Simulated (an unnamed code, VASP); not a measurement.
# Two plane-wave programs on Hf2Cu

```xyz
15
Lattice="6.4839 -0.0296 0.0079 -0.0545 7.0625 -0.0603 -0.0101 -0.0848 6.2232" Properties=species:S:1:pos:R:3 pbc="T T T"
Hf    4.5441    6.4065    5.3359
Hf    6.1380    1.4024    0.8035
Hf    4.5116    6.3002    2.3060
Hf    1.2205    6.3987    5.3829
Hf    3.0221    1.5528    3.9910
Hf    2.9696    4.3593    0.5736
Hf    2.9935    1.3498    0.8605
Hf    6.1248    4.3057    0.6900
Hf    1.2433    6.4379    2.2374
Hf    6.0341    1.5515    3.9221
Cu    4.4481    3.2989    2.5016
Cu    1.4011    3.0920    2.3410
Cu    6.2970    4.5243    3.8085
Cu    2.7506    4.6113    3.8819
Cu    1.2738    2.9436    5.3821
```

Alike in both runs: task single point; functional r2SCAN; k mesh 2 × 2 × 3; occupations gaussian, width 0.1 eV; no spin polarisation.

|  | VASP | unnamed code |
| --- | --- | --- |
| version | VASP 6.6.1 | unnamed code |
| potentials or method | VASP PAW PBE potentials, release 64 (Hf_pv, Cu) | scalar-relativistic, plane waves, PAW |
| plane-wave cutoff (eV) | 520 | 500 |
| valence electrons in the cell | 155 | 355 |

|  | VASP | unnamed code | unnamed code less VASP |
| --- | --- | --- | --- |
| gap on the k mesh at the Fermi level (eV) | none | none | - |
| rms of the force components (eV/Å) | 0.218 | 0.218 | +0.0007 |

VASP's potentials were made for PBE, not for r2SCAN. Atom by atom the forces differ by 0.019 eV/Å (rms over components). A gap of «none» marks a metal or a gap that the smearing closes. VASP's potentials hold 155 valence electrons a cell and the unnamed code's 355, so a difference there can come from the potentials and not from the codes.

The k mesh is coarse, so the values compare programs but aren't converged. Neither program's run includes spin-orbit coupling.

Cost of the runs:

|  | VASP | unnamed code |
| --- | --- | --- |
| wall time | not given | 132 s |
| run on | 1 core | 2 threads |
| processor | Intel Xeon 6975P-C (Granite Rapids) | Arm Neoverse V1 |
| launch command | `mpirun -np 1 vasp_std > vasp.out` | `dft run input.yaml --threads 2 --pin off --max-ram 5120MiB --backend cpu --events-out ev --progress --plain --runs-dir out` |

Each time is that of a single run on a shared host, so it is rough. A run may also have computed things that aren't shown. The unnamed code was a development build.
